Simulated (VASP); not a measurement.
# Si3Bi (Pm-3m) in VASP: further runs, part 2 of 2

VASP 6.6.1.

### 3 Single point, PBE

This run uses another cell than the first one, of 43.07 Å³/atom.

File INCAR:

```
SYSTEM = Si3Bi
ALGO = Normal ; EDIFF = 1E-6
ENCUT = 500 ; GGA = PE
GGA_COMPAT = .FALSE. ; ISIF = 2
ISMEAR = -4 ; LASPH = .TRUE.
LCHARG = .FALSE. ; LREAL = .FALSE.
LWAVE = .FALSE. ; NBANDS = 22
NELM = 120 ; PREC = Accurate
SIGMA = 0.1
```

File KPOINTS:

```
k-points
0
G
  8 8 8
  0 0 0
```

File POSCAR:

```
Si3Bi
1.0
    5.5641457742      0.0000000000      0.0000000000
    0.0000000000      5.5641457742      0.0000000000
    0.0000000000      0.0000000000      5.5641457742
Si Bi
3 1
Direct
    0.0000000000      0.5000000000      0.5000000000
    0.5000000000      0.0000000000      0.5000000000
    0.5000000000      0.5000000000      0.0000000000
    0.5000000000      0.5000000000      0.5000000000
```

Potentials or basis: VASP PAW PBE potentials, release 64 (Si, Bi_d).

Run with:

```sh
$ cat potpaw_PBE.64/Si/POTCAR potpaw_PBE.64/Bi_d/POTCAR > POTCAR
$ mpirun -np 1 vasp_std > vasp.out
```

OUTCAR:

```text
SYSTEM = Si3Bi
   EDIFF = 1E-6
   ENCUT = 500
   GGA = PE
   ISIF = 2
   ISMEAR = -4
   LASPH = .TRUE.
   LREAL = .FALSE.
   NELM = 120
   PREC = Accurate

 ion  position               nearest neighbor table
   1  0.000  0.500  0.500-   4 2.78   4 2.78
   2  0.500  0.000  0.500-   4 2.78   4 2.78
   3  0.500  0.500  0.000-   4 2.78   4 2.78
   4  0.500  0.500  0.500-   1 2.78   2 2.78   3 2.78   3 2.78   2 2.78   1 2.78

  LATTYP: Found a simple cubic cell.
 ALAT       =     5.5641457742

  Lattice vectors:

 A1 = (   5.5641457742,   0.0000000000,   0.0000000000)
 A2 = (   0.0000000000,   5.5641457742,   0.0000000000)
 A3 = (   0.0000000000,   0.0000000000,   5.5641457742)

Analysis of symmetry for initial positions (statically):
=====================================================================
 Subroutine PRICEL returns:
 Original cell was already a primitive cell.

 Routine SETGRP: Setting up the symmetry group for a
 simple cubic supercell.

 Subroutine GETGRP returns: Found 48 space group operations
 (whereof 48 operations were pure point group operations)
 out of a pool of 48 trial point group operations.

The static configuration has the point symmetry O_h .

Analysis of symmetry for dynamics (positions and initial velocities):
=====================================================================
 Subroutine PRICEL returns:
 Original cell was already a primitive cell.

 Routine SETGRP: Setting up the symmetry group for a
 simple cubic supercell.

 Subroutine GETGRP returns: Found 48 space group operations
 (whereof 48 operations were pure point group operations)
 out of a pool of 48 trial point group operations.

The dynamic configuration has the point symmetry O_h .

 Subroutine INISYM returns: Found 48 space group operations
 (whereof 48 operations are pure point group operations),
 and found     1 'primitive' translations

----------------------------------------------------------------------------------------

                                     Primitive cell

  volume of cell :     172.2644

  direct lattice vectors                    reciprocal lattice vectors
     5.564145774  0.000000000  0.000000000     0.179722107  0.000000000  0.000000000
     0.000000000  5.564145774  0.000000000     0.000000000  0.179722107  0.000000000
     0.000000000  0.000000000  5.564145774     0.000000000  0.000000000  0.179722107

  length of vectors
     5.564145774  5.564145774  5.564145774     0.179722107  0.179722107  0.179722107

  position of ions in fractional coordinates (direct lattice)
     0.000000000  0.500000000  0.500000000
     0.500000000  0.000000000  0.500000000
     0.500000000  0.500000000  0.000000000
     0.500000000  0.500000000  0.500000000

  ion indices of the primitive-cell ions
   primitive index   ion index
                 1           1
                 2           2
                 3           3
                 4           4

----------------------------------------------------------------------------------------

 KPOINTS: k-points

Automatic generation of k-mesh.
 Grid dimensions read from file:
 generate k-points for:    8    8    8

 Generating k-lattice:

  Cartesian coordinates                     Fractional coordinates (reciprocal lattice)
     0.022465263  0.000000000  0.000000000     0.125000000  0.000000000  0.000000000
     0.000000000  0.022465263  0.000000000     0.000000000  0.125000000  0.000000000
     0.000000000  0.000000000  0.022465263     0.000000000  0.000000000  0.125000000

  Length of vectors
     0.022465263  0.022465263  0.022465263

  Shift w.r.t. Gamma in fractional coordinates (k-lattice)
     0.000000000  0.000000000  0.000000000

 TETIRR: Found    250 inequivalent tetrahedra from     3072

 Subroutine IBZKPT returns following result:
 ===========================================

 Found     35 irreducible k-points:

 Following reciprocal coordinates:
            Coordinates               Weight
  0.000000  0.000000  0.000000      1.000000
  0.125000  0.000000  0.000000      6.000000
  0.250000  0.000000  0.000000      6.000000
  0.375000  0.000000  0.000000      6.000000
  0.500000  0.000000  0.000000      3.000000
  0.125000  0.125000  0.000000     12.000000
[... 16 lines left out ...]
  0.375000  0.375000  0.125000     24.000000
  0.500000  0.375000  0.125000     24.000000
 [... further k-points ...]
   k-points           NKPTS =     35   k-points in BZ     NKDIM =     35   number of bands    NBANDS=     22
   number of dos      NEDOS =    301   number of ions     NIONS =      4
   total plane-waves  NPLWV =  74088
   dimension x,y,z NGX =    42 NGY =   42 NGZ =   42
   dimension x,y,z NGXF=    84 NGYF=   84 NGZF=   84
   ions per type =               3   1
   NGX,Y,Z   is equivalent  to a cutoff of  12.55, 12.55, 12.55 a.u.
   NGXF,Y,Z  is equivalent  to a cutoff of  25.10, 25.10, 25.10 a.u.
 SYSTEM =  Si3Bi
   PREC   = accura    normal or accurate (medium, high low for compatibility)
   ISTART =      0    job   : 0-new  1-cont  2-samecut
   ICHARG =      2    charge: 1-file 2-atom 10-const
   ISPIN  =      1    spin polarized calculation?
   LNONCOLLINEAR =      F non collinear calculations
   LSORBIT =      F    spin-orbit coupling
   LASPH  =      T    aspherical Exc in radial PAW
   ENCUT  =  500.0 eV  36.75 Ry    6.06 a.u.  10.14 10.14 10.14*2*pi/ulx,y,z
   NELM   =    120;   NELMIN=  2; NELMDL= -5     # of ELM steps
   EDIFF  = 0.1E-05   stopping-criterion for ELM
   LREAL  =      F    real-space projection
   EDIFFG = 0.1E-04   stopping-criterion for IOM
   NSW    =      0    number of steps for IOM
   IBRION =     -1    ionic relax: 0-MD 1-quasi-New 2-CG
   NFREE  =      0    steps in history (QN), initial steepest desc. (CG)
   ISIF   =      2    stress and relaxation
   ISYM   =      2    0-nonsym 1-usesym 2-fastsym
   POTIM  = 0.5000    time-step for ionic-motion
   TEBEG  =    0.0;   TEEND  =   0.0 temperature during run
   PSTRESS=    0.0 pullay stress
   NELECT =      27.0000    total number of electrons
   NUPDOWN=      -1.0000    fix difference up-down
   EMIN   =  10.00;   EMAX   =-10.00  energy-range for DOS
   EFERMI =   0.00;   METHOD = LEGACY
   ISMEAR =    -4;   SIGMA  =   0.10  broadening in eV -4-tet -1-fermi 0-gaus
   EFERMI_NEDOS =   21; number of points for ismear=-14 and -15
   IALGO  =     38    algorithm
   IMIX   =      4    mixing-type and parameters
     AMIX     =   0.40;   BMIX     =  1.00
     AMIX_MAG =   1.60;   BMIX_MAG =  1.00
  volume/ion in A,a.u.               =      43.07       290.62
  Fermi-wavevector in a.u.,A,eV,Ry     =   0.882668  1.668001 10.600347  0.779104
  Thomas-Fermi vector in A             =   2.003331
   LORBIT       =      0    0 simple, 1 ext, 2 COOP (PROOUT), +10 PAW based schemes
   GGA     = PE    functional components
   LHFCALC =     F    Hartree Fock is set to
   AEXX    =    0.0000 exact exchange contribution
   IVDW    =     0    specifies the selected vdW correction
   LEPSILON=     F    determine dielectric tensor
   LRPA    =     F    only Hartree local field effects (RPA)
 non-spin polarized calculation
 Fermi weights with tetrahedron method witout Bloechl corrections
  energy-cutoff  :      500.00
  volume of cell :      172.26
 maximum number of plane-waves:      4416
 NGX is ok and might be reduce to    42

 number of electron      27.0000013 magnetization

 Free energy of the ion-electron system (eV)
  ---------------------------------------------------
  ext. energy  EPLUGINS =         0.00000000
  ---------------------------------------------------
  free energy    TOTEN  =       -12.36447928 eV

  energy without entropy =      -12.36447928  energy(sigma->0) =      -12.36447928

 E-fermi :   1.5456     XC(G=0):  -6.9960

 val. band max:        1.6610494865   @ k =   0.3750   0.0000   0.0000
 cond. band min:       1.4786117606   @ k =   0.2500   0.1250   0.1250
 fundamental gap:     -0.1824377260
 Fermi energy:         1.5456022990

 k-point     1 :       0.0000    0.0000    0.0000
  band No.  band energies     occupation
      1     -21.4831      2.00000
      2     -21.4831      2.00000
      3     -21.4047      2.00000
      4     -21.4047      2.00000
      5     -21.4047      2.00000
      6     -10.7332      2.00000
[... 574 lines left out ...]
      6     -10.3439      2.00000
[... 14 lines left out ...]
     21       6.5020      0.00000
     22       7.7467      0.00000

 [... further k-points ...]

------------------------ aborting loop because EDIFF is reached ----------------------------------------

  FORCE on cell =-STRESS in cart. coord.  units (eV):
  Direction    XX          YY          ZZ          XY          YZ          ZX
  --------------------------------------------------------------------------------------
  -------------------------------------------------------------------------------------
  Total       -0.0353328     -0.0353328     -0.0353328      0.0000000     -0.0000000      0.0000000
  in kB       -0.3286189     -0.3286189     -0.3286189      0.0000000     -0.0000000      0.0000000
  external PRESSURE =      -0.3286189 kB  Pullay stress =       0.0000000 kB

 VOLUME and BASIS-vectors are now :
 -----------------------------------------------------------------------------
  energy-cutoff  :      500.00
  volume of cell :      172.26
      direct lattice vectors                 reciprocal lattice vectors
     5.564145774  0.000000000  0.000000000     0.179722107  0.000000000  0.000000000
     0.000000000  5.564145774  0.000000000     0.000000000  0.179722107  0.000000000
     0.000000000  0.000000000  5.564145774     0.000000000  0.000000000  0.179722107

 POSITION                                       TOTAL-FORCE (eV/Angst)
 -----------------------------------------------------------------------------------
      0.00000      2.78207      2.78207         0.000000      0.000000      0.000000
      2.78207      0.00000      2.78207         0.000000      0.000000      0.000000
      2.78207      2.78207      0.00000         0.000000      0.000000      0.000000
      2.78207      2.78207      2.78207         0.000000      0.000000      0.000000
 -----------------------------------------------------------------------------------
    total drift:                                0.000000     -0.000000     -0.000000

  FREE ENERGIE OF THE ION-ELECTRON SYSTEM (eV)
  ---------------------------------------------------
  free  energy   TOTEN  =       -12.3644792759 eV

  energy  without entropy=      -12.3644792759  energy(sigma->0) =      -12.36447928
```

Wall time 2.2 min (1 thread of Intel Xeon (Emerald Rapids), shared host); peak memory 0.31 GiB.

Results:

* Free energy: -12.3645 eV
* Pressure: 0.0 GPa
* Band gap on the k mesh: zero (an odd number of electrons rules out a gap without spin polarisation)

Caveat: spin-orbit coupling is left out, which moves the levels of the heavy elements; an odd number of electrons without spin polarisation forces a metal; a magnetic or distorted state may lie lower; tetrahedron occupations give inexact forces and stress in metals.

The gap in the log of VASP goes by the Fermi energy; the results here count the filled bands.